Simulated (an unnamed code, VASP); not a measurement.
**Zr3Si2F in VASP and in the unnamed code**

```
Zr Si F
1.0
     3.49247    0.00000    0.00000
     0.00000    3.49247    0.00000
     0.00000    0.00000    8.22004
Zr Si F
3 2 1
Direct
  0.00000 0.00000 0.29334
  0.00000 0.00000 0.70666
  0.50000 0.50000 0.00000
  0.50000 0.00000 0.14331
  0.00000 0.50000 0.85669
  0.50000 0.50000 0.50000
```

Change from the starting cell: species swapped into the CsLi2I3 type (P-4m2, No. 115).

Alike in both runs: task relaxation of cell and atoms; functional PBE; k mesh 6 × 6 × 2; occupations gaussian, width 0.1 eV; no spin polarisation.

|  | VASP | unnamed code |
| --- | --- | --- |
| version | VASP 6.6.1 | unnamed code |
| potentials or method | VASP PAW PBE potentials, release 64 (Zr_sv, Si, F) | scalar-relativistic, plane waves, PAW |
| plane-wave cutoff (eV) | 600 | 420 |
| valence electrons in the cell | 51 | 51 |

|  | VASP | unnamed code | unnamed code less VASP |
| --- | --- | --- | --- |
| gap on the k mesh at the Fermi level, each at its own relaxed structure (eV) | none | none | - |
| relaxed volume (Å³/atom) | 17.93 | 18.34 | +0.405 |
| relaxed length of the cell vector where the two differ most in proportion (Å) | 12.571 | 13.396 | +0.8255 |

A gap of «none» marks a metal or a gap that the smearing closes. One of these differences is far larger than is usual between the two programs; its cause wasn't traced.

The k mesh is coarse, so the values compare programs but aren't converged.

Run times:

|  | VASP | unnamed code |
| --- | --- | --- |
| wall time | not given | 160 s |
| run on | 1 core | 1 thread |
| processor | Intel Xeon 6975P-C (Granite Rapids) | Arm Neoverse V1 |
| launch command | `mpirun -np 1 vasp_std > vasp.out` | `dft run input.yaml --threads 1 --pin off --max-ram 2560MiB --backend cpu --events-out ev --progress --plain --runs-dir out` |

Each time is that of a single run on a shared host, so it is rough. The unnamed code's time covers its whole relaxation, of 23 steps. The unnamed code was a development build.
